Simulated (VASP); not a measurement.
PbO2: single point with PBE+D3(BJ)

The system is PbO2.

```xyz
6
Lattice="5.0302 0.0000 0.0000 0.0000 5.0302 0.0000 0.0000 0.0000 3.4401" Properties=species:S:1:pos:R:3 pbc="T T T"
Pb    0.0000    0.0000    0.0000
Pb    2.5151    2.5151    1.7201
O     1.5467    1.5467    0.0000
O     0.9683    4.0618    1.7201
O     3.4834    3.4834    0.0000
O     4.0618    0.9683    1.7201
```

* Program: VASP 6.6.1
* Task: single point
* Functional: PBE
* Dispersion: D3(BJ)
* Potentials or basis: VASP PAW PBE potentials, release 64 (Pb_d, O)
* Cutoff: 600 eV
* k mesh: 8 × 8 × 10
* Occupations: gaussian, width 0.1 eV
* Spin: no spin polarisation
* Dipole correction: no
* Further INCAR settings: ALGO = Normal; EDIFF = 1e-06; NBANDS = 35

| Property | Result |
| --- | --- |
| Pressure | 0.1 GPa |
| Largest force | 0.007 eV/Å |
| Band gap on the k mesh | 0.05 eV (least direct gap 0.07 eV) |
| Dispersion energy per atom | -0.207 eV |

Forces on the atoms (eV/Å):
```
Pb   0.000  0.000  0.000
Pb   0.000  0.000  0.000
O   -0.005 -0.005  0.000
O    0.005 -0.005  0.000
O    0.005  0.005  0.000
O   -0.005  0.005  0.000
```

Stress tensor (GPa, compression positive):
```
0.07 0.00 0.00
0.00 0.07 0.00
0.00 0.00 0.23
```

Levels at points of the mesh, in eV from the valence-band top:
```tsv
k point	band 22	band 23	band 24	band 25	band 26	band 27	band 28	band 29	band 30	band 31
(0.00, 0.00, 0.00)	-0.70	-0.61	-0.61	-0.54	-0.54	0.11	4.04	5.81	5.81	9.63
(0.50, 0.00, 0.00)	-1.27	-0.64	-0.64	-0.34	-0.34	2.25	2.25	6.41	6.41	9.61
(0.50, 0.50, 0.00)	-1.49	-0.66	-0.66	-0.44	-0.44	2.64	2.64	6.64	6.64	9.96
(0.00, 0.00, 0.50)	-1.95	-1.03	-1.03	-0.73	-0.73	3.56	3.56	8.77	8.77	9.52
(0.50, 0.00, 0.50)	-1.01	-0.71	-0.71	-0.21	-0.21	3.85	3.85	7.20	7.20	9.77
(0.50, 0.50, 0.50)	-1.84	-0.62	-0.62	-0.47	-0.47	2.67	2.67	8.26	8.26	9.62
```

Run time: 5.9 min on 1 thread of Oxide Virtual Turin-like Processor, with other jobs on the host, peak memory 0.36 GiB.

Caveat: spin-orbit coupling is left out, which moves the levels of the heavy elements. A k mesh can miss the band edges.
